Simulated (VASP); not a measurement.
A run of VASP 6.6.1 is set up as follows.

Contents of INCAR:

```
SYSTEM = ReP4Au3
ALGO = Normal
EDIFF = 1E-6
ENCUT = 600
GGA = PE
GGA_COMPAT = .FALSE.
ISIF = 2
ISMEAR = 0
LASPH = .TRUE.
LCHARG = .TRUE.
LELF = .TRUE.
LREAL = .FALSE.
LVHAR = .TRUE.
LWAVE = .FALSE.
NBANDS = 40
NELM = 120
PREC = Accurate
SIGMA = 0.2
```

KPOINTS

```
k-points
0
G
  3 3 3
  0 0 0
```

The input POSCAR:

```
ReP4Au3
1.0
    0.0000000000      5.2337852608      5.2337852608
    5.2337852608      0.0000000000      5.2337852608
    5.2337852608      5.2337852608      0.0000000000
Re P Au
1 4 3
Direct
    0.2500000000      0.2500000000      0.2500000000
    0.6249989114      0.6249989114      0.6249989114
    0.6249989114      0.6249989114      0.1250032657
    0.6249989114      0.1250032657      0.6249989114
    0.1250032657      0.6249989114      0.6249989114
    0.7500000000      0.7500000000      0.7500000000
    0.5000000000      0.5000000000      0.5000000000
    0.0000000000      0.0000000000      0.0000000000
```

Potentials or basis: VASP PAW PBE potentials, release 64 (Re, P, Au).

Command:

```bash
$ cat potpaw_PBE.64/Re/POTCAR potpaw_PBE.64/P/POTCAR potpaw_PBE.64/Au/POTCAR > POTCAR
$ mpirun -np 1 vasp_std > vasp.out
```

Predict the band gap on the k mesh.

zero (bands 30 and 31 overlap by 0.14 eV).

Predict the pressure.

0.4 GPa.

Caveat: spin-orbit coupling is left out, which moves the levels of the heavy elements.

Run time: the PBE single point behind this (8 atoms in its input) needed 2.6 min (wall time) on one MPI rank of Intel Xeon (Emerald Rapids). The host was shared with other jobs.
